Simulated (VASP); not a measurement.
Wanted: the native input for a VASP 6.6.1 run.

- Task: single point
- Functional: PBEsol
- Potentials or basis: VASP PAW PBE potentials, release 64 (Pa, Pt, Si)
- Cutoff: 520 eV
- k mesh: 8 × 8 × 8
- Occupations: gaussian, width 0.05 eV
- Spin: collinear spin
- Starting moments: [0.05, 0.0, 0.0] μB
- Dipole correction: no
- Further INCAR settings: ALGO = Normal; EDIFF = 1e-07; NBANDS = 24

The structure of PaSiPt lies in POSCAR:

```
PaSiPt
1.0
    4.2009374076     -0.0000000001      0.0000000000
   -2.1004687037      3.6381185147      0.0000000000
    0.0000000000      0.0000000000      3.7186250661
Pa Pt Si
1 1 1
Direct
    0.0000000000      0.0000000000      0.0000000000
    0.6666666667      0.3333333333      0.5000000000
    0.3333333333      0.6666666667      0.5000000000
```

One way to write it, as run:

INCAR

```
SYSTEM = PaSiPt
PREC     = Accurate       ! precision mode
ENCUT    = 520            ! plane-wave cutoff, eV
EDIFF    = 1E-7           ! SCF threshold, eV
ISMEAR   = 0              ! smearing method
SIGMA    = 0.05           ! smearing width, eV
LREAL    = .FALSE.        ! projectors in reciprocal space
LASPH    = .TRUE.         ! aspherical terms in the spheres
NELM     = 150            ! most SCF steps
ALGO     = Normal         ! electronic algorithm
ISIF     = 2              ! what is computed and relaxed
LWAVE    = .FALSE.        ! write WAVECAR
LCHARG   = .TRUE.         ! write CHGCAR
ISPIN    = 2              ! spin polarisation
MAGMOM   = 0.05 0 0       ! initial moments
LORBIT   = 11             ! projections on sites
LMAXMIX  = 6              ! l up to which the mixer works
GGA      = PS             ! functional
LELF     = .TRUE.         ! ELF
LVHAR    = .TRUE.       
NBANDS   = 24             ! bands
```

KPOINTS

```
Automatic mesh
0
G
  8 8 8
  0 0 0
```

Potentials or basis: VASP PAW PBE potentials, release 64 (Pa, Pt, Si).

Command:

```bash
$ cat potpaw_PBE.64/Pa/POTCAR potpaw_PBE.64/Pt/POTCAR potpaw_PBE.64/Si/POTCAR > POTCAR
$ mpirun -np 1 vasp_std > vasp.out
```

Results of the run:

| Property | Result |
| --- | --- |
| Pressure | -0.1 GPa |
| Net moment | 0.00 μB per cell |
| Valence electrons inside the program's atomic spheres | Pa 10.61; Pt 9.65; Si 1.68 |

Caveat: the PAW data sets were made with another functional, which shifts forces and pressure a little.

It took 110 s on 1 thread of AMD EPYC 7R13 Processor (Zen 3) (shared host), peak memory 0.26 GiB.
